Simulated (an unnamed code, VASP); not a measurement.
Sb: VASP beside the unnamed code

File INCAR:

```
SYSTEM = Sb
  ALGO = Normal
  EDIFF = 1E-7
  ENCUT = 520
  ISIF = 2
  ISMEAR = -1
  LASPH = .True.
  LCHARG = .False.
  LREAL = .False.
  LWAVE = .False.
  NBANDS = 12
  NELM = 60
  PREC = Accurate
  SIGMA = 0.1
```

File KPOINTS:

```
k-points
0
Gamma
  6 6 6
  0 0 0
```

The input POSCAR:

```
Sb
1.0
    2.1456002536      1.2387628840      3.6587425366
   -2.1456002536      1.2387628840      3.6587425366
    0.0000000000     -2.4775257680      3.6587425366
Sb
2
Direct
    0.2359371474      0.2359371474      0.2359371474
    0.7640628526      0.7640628526      0.7640628526
```

Input for the unnamed code:

```yaml
crystal:
  lattice:
    - [2.1456002536, 1.238762884, 3.6587425366]
    - [-2.1456002536, 1.238762884, 3.6587425366]
    - [0.0, -2.477525768, 3.6587425366]
  atoms:
    - { symbol: Sb, position: [0.2359371474, 0.2359371474, 0.2359371474] }
    - { symbol: Sb, position: [0.7640628526, 0.7640628526, 0.7640628526] }
hamiltonian:
  xc: lda
  pseudopotentials:
    kind: paw
    paw:
      Sb: "pseudopotentials/Sb.paw"
basis:
  ecutwfc: 420
  fft_grid_basis: typed
kpoints:
  mp_grid: { grid: [6, 6, 6], shift: [0, 0, 0] }
magnetization:
  spin_polarized: false
scf:
  occupations: { method: fermi_dirac, width: 0.1 }
  lower_state_search: "off"
output:
  stress: true
```

Alike in both runs: task single point; functional LDA; k mesh 6 × 6 × 6; occupations fermi-dirac, width 0.1 eV; no spin polarisation.

|  | VASP | unnamed code |
| --- | --- | --- |
| version | VASP 6.6.1 | unnamed code |
| potentials or method | VASP PAW LDA potentials, release 64 (Sb), cutoff 520 eV | plane waves (420 eV) with PAW, scalar-relativistic |
| valence electrons in the cell | 10 | 30 |

|  | VASP | unnamed code | unnamed code less VASP |
| --- | --- | --- | --- |
| pressure (GPa) | 0.3 | 0.1 | -0.29 |
| traceless stress, the component that is largest in VASP (GPa) | 0.11 | 0.16 | +0.048 |

LDA's correlation is that of Perdew and Zunger in VASP and of Perdew and Wang (1992) in the unnamed code. VASP's potentials hold 10 valence electrons a cell and the unnamed code's 30, so a difference there can come from the potentials and not from the codes.

Spin-orbit coupling is off throughout.

Time and hardware:

- unnamed code: 1.5 s of wall time on 2 threads of an Intel Xeon Platinum 8259CL (Skylake/Cascade Lake), started by `dft run input.yaml --threads 2 --pin off --max-ram 5120MiB --backend cpu --events-out ev --progress --plain --runs-dir out`.

Each time is that of a single run on a host shared with other jobs, which can slow it. A run may also have computed things that aren't shown. The unnamed code was a development build. These times show the scale of the cost.
